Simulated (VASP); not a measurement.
# Tm2I3 (P4/mmm) in VASP: further runs, part 2 of 2

VASP 6.6.1.

## (3) Single point, PBE

INCAR reads:

```
SYSTEM = Tm2I3
PREC = Accurate ; ENCUT = 500
EDIFF = 1E-6 ; ISMEAR = 0
SIGMA = 0.1 ; LREAL = .FALSE.
LASPH = .TRUE. ; NELM = 200
ALGO = Normal ; ISIF = 2
LWAVE = .FALSE. ; LCHARG = .TRUE.
GGA = PE ; LELF = .TRUE.
LVHAR = .TRUE. ; NBANDS = 28
GGA_COMPAT = .FALSE. ; LMAXMIX = 6
```

KPOINTS reads:

```
Automatic mesh
0
G
  8 8 4
  0 0 0
```

POSCAR reads:

```
Tm2I3
1.0
    4.5160660999      0.0000000000      0.0000000000
    0.0000000000      4.5160660999      0.0000000000
    0.0000000000      0.0000000000     14.0269837390
Tm I
2 3
Direct
    0.0000000000      0.0000000000      0.0000000000
    0.5000000000      0.5000000000      0.0000000000
    0.5000000000      0.5000000000      0.8011194324
    0.5000000000      0.5000000000      0.1988805676
    0.5000000000      0.5000000000      0.5000000000
```

Potentials or basis: VASP PAW PBE potentials, release 64 (Tm_3, I), 4f in core.

Run with:

```bash
$ cat potpaw_PBE.64/Tm_3/POTCAR potpaw_PBE.64/I/POTCAR > POTCAR
$ mpirun -np 1 vasp_std > vasp.out
```

OUTCAR:

```text
SYSTEM = Tm2I3
   PREC = Accurate
   ENCUT = 500
   EDIFF = 1E-6
   ISMEAR = 0
   LREAL = .FALSE.
   LASPH = .TRUE.
   NELM = 200
   ISIF = 2
   GGA = PE

 ion  position               nearest neighbor table
   1  0.000  0.000  0.000-   2 3.19   2 3.19   2 3.19   2 3.19
   2  0.500  0.500  0.000-   3 2.79   4 2.79   1 3.19   1 3.19   1 3.19   1 3.19
   3  0.500  0.500  0.801-   2 2.79
   4  0.500  0.500  0.199-   2 2.79
   5  0.500  0.500  0.500-

  LATTYP: Found a simple tetragonal cell.
[... 947 lines left out ...]
  --------------------------------------------------------------------------------------
  -------------------------------------------------------------------------------------
  Total        0.1308228      0.1308228      0.3428280      0.0000000     -0.0000000     -0.0000000
  in kB        0.7326710      0.7326710      1.9200033      0.0000000     -0.0000000     -0.0000000
  external PRESSURE =       1.1284484 kB  Pullay stress =       0.0000000 kB

 VOLUME and BASIS-vectors are now :
 -----------------------------------------------------------------------------
  energy-cutoff  :      500.00
  volume of cell :      286.08
      direct lattice vectors                 reciprocal lattice vectors
     4.516066100  0.000000000  0.000000000     0.221431657  0.000000000  0.000000000
     0.000000000  4.516066100  0.000000000     0.000000000  0.221431657  0.000000000
     0.000000000  0.000000000 14.026983739     0.000000000  0.000000000  0.071291164

 POSITION                                       TOTAL-FORCE (eV/Angst)
 -----------------------------------------------------------------------------------
      0.00000      0.00000      0.00000         0.000000      0.000000      0.000000
      2.25803      2.25803      0.00000         0.000000      0.000000      0.000000
      2.25803      2.25803     11.23729         0.000000      0.000000     -0.045974
      2.25803      2.25803      2.78969         0.000000     -0.000000      0.045974
      2.25803      2.25803      7.01349         0.000000      0.000000      0.000000
 -----------------------------------------------------------------------------------
    total drift:                                0.000000      0.000000     -0.000000

  FREE ENERGIE OF THE ION-ELECTRON SYSTEM (eV)
  ---------------------------------------------------
  free  energy   TOTEN  =       -13.5379090629 eV

  energy  without entropy=      -13.4969708301  energy(sigma->0) =      -13.51743995
```

OSZICAR:

```text
N       E                     dE             d eps       ncg     rms          rms(c)
DAV:   1     0.290088302097E+03    0.29009E+03   -0.14435E+04  2680   0.108E+03
DAV:   2     0.219842339282E+02   -0.26810E+03   -0.25972E+03  3504   0.350E+02
DAV:   3    -0.118957881019E+02   -0.33880E+02   -0.32520E+02  3608   0.860E+01
DAV:   4    -0.146584358982E+02   -0.27626E+01   -0.27391E+01  3856   0.280E+01
DAV:   5    -0.147307141798E+02   -0.72278E-01   -0.72230E-01  4172   0.428E+00    0.225E+01
DAV:   6    -0.149938505615E+02   -0.26314E+00   -0.23611E+01  3556   0.774E+00    0.209E+01
DAV:   7    -0.140680553003E+02    0.92580E+00   -0.22772E+01  3640   0.559E+00    0.995E+00
DAV:   8    -0.135821005854E+02    0.48595E+00   -0.30916E+00  3684   0.405E+00    0.157E+00
DAV:   9    -0.135409229411E+02    0.41178E-01   -0.13484E-01  3656   0.159E+00    0.970E-01
DAV:  10    -0.135420807575E+02   -0.11578E-02   -0.13674E-02  3592   0.523E-01    0.838E-01
DAV:  11    -0.135398576777E+02    0.22231E-02   -0.15268E-02  3436   0.478E-01    0.443E-01
DAV:  12    -0.135378698182E+02    0.19879E-02   -0.61924E-03  3400   0.267E-01    0.171E-01
DAV:  13    -0.135380215837E+02   -0.15177E-03   -0.14615E-03  3128   0.142E-01    0.137E-01
DAV:  14    -0.135379002012E+02    0.12138E-03   -0.27129E-04  3168   0.736E-02    0.399E-02
DAV:  15    -0.135379099335E+02   -0.97323E-05   -0.41652E-05  3544   0.330E-02    0.198E-02
DAV:  16    -0.135379090629E+02    0.87057E-06   -0.99743E-06  3496   0.119E-02
   1 F= -.13537909E+02 E0= -.13517440E+02  d E =-.409382E-01
```

stdout:

```text
POSCAR found type information on POSCAR TmI
 POSCAR found :  2 types and       5 ions
 scaLAPACK will be used
 LDA part: xc-table for (Slater+PW92), standard interpolation
 POSCAR, INCAR and KPOINTS ok, starting setup
 FFT: planning ... GRIDC
 FFT: planning ... GRID_SOFT
 FFT: planning ... GRID
 WAVECAR not read
 entering main loop
```

Wall time 6.3 min (1 thread of Intel Xeon 6975P-C (Granite Rapids), shared host); peak memory 0.55 GiB.

Results:

* Free energy: -13.5379 eV
* Pressure: 0.1 GPa
* Largest force: 0.046 eV/Å
* Band gap on the k mesh: zero (an odd number of electrons rules out a gap without spin polarisation)

Forces in eV/Å, atoms in the order of the input:
```
Tm   0.000  0.000  0.000
Tm   0.000  0.000  0.000
I    0.000  0.000 -0.046
I    0.000  0.000  0.046
I    0.000  0.000  0.000
```

Caveat: spin-orbit coupling is left out, which moves the levels of the heavy elements; this functional lacks dispersion, which binds the layers, so the pressure and a relaxed spacing across them are unreliable; the 4f electrons are frozen in the core, so they carry no moment and show no levels; an odd number of electrons without spin polarisation forces a metal; a magnetic or distorted state may lie lower; the run has no spin polarisation. Spin polarisation is off, so any magnetic state and its effect on volume and gap are missing.

## (4) Single point, PBEsol

INCAR reads:

```
PREC = Accurate
ENCUT = 500
EDIFF = 1E-6
ISMEAR = -4
SIGMA = 0.1
LREAL = F
LASPH = T
NELM = 200
ALGO = Normal
ISIF = 2
LWAVE = F
LCHARG = F
GGA = PS
NBANDS = 28
GGA_COMPAT = F
LMAXMIX = 6
```

KPOINTS reads:

```
regular mesh
0
Gamma
  8 8 4
```

POSCAR is that of step 3.

Run with:

```bash
$ cat potpaw_PBE.64/Tm_3/POTCAR potpaw_PBE.64/I/POTCAR > POTCAR
$ mpirun -np 1 vasp_std > vasp.out
```

Run time: 5.9 min. Hardware: 1 thread of Intel Xeon 6975P-C (Granite Rapids), shared host; peak memory 0.56 GiB.

It converged, with:

```
Free energy            : -14.5970 eV
Pressure               : -0.8 GPa
Largest force          : 0.198 eV/Å
Band gap on the k mesh : zero (an odd number of electrons rules out a gap without spin polarisation)
```

Forces on the atoms (eV/Å):
```
Tm   0.000  0.000  0.000
Tm   0.000  0.000  0.000
I    0.000  0.000  0.198
I    0.000  0.000 -0.198
I    0.000  0.000  0.000
```

Stress tensor (GPa, compression positive):
```
-0.68  0.00  0.00
 0.00 -0.68  0.00
 0.00  0.00 -0.90
```

Levels at points of the mesh, in eV from the Fermi level:
```csv
k point,band 18,band 19,band 20,band 21,band 22,band 23
"(0.00, 0.00, 0.00)",-0.40,-0.20,0.05,0.05,1.41,1.70
"(0.50, 0.00, 0.00)",-0.42,-0.25,0.16,1.46,1.70,1.85
"(0.50, 0.50, 0.00)",-0.81,-0.44,-0.07,0.87,0.87,1.54
"(0.00, 0.00, 0.50)",-0.45,-0.20,0.05,0.05,1.41,1.70
"(0.50, 0.00, 0.50)",-0.54,-0.19,0.16,1.42,1.70,1.85
"(0.50, 0.50, 0.50)",-0.82,-0.49,-0.11,0.88,0.88,1.54
```

Caveat: the PAW data sets were made with another functional, which shifts forces and pressure a little; spin-orbit coupling is left out, which moves the levels of the heavy elements; this functional lacks dispersion, which binds the layers, so the pressure and a relaxed spacing across them are unreliable; the 4f electrons are frozen in the core, so they carry no moment and show no levels; an odd number of electrons without spin polarisation forces a metal; a magnetic or distorted state may lie lower; the run has no spin polarisation.
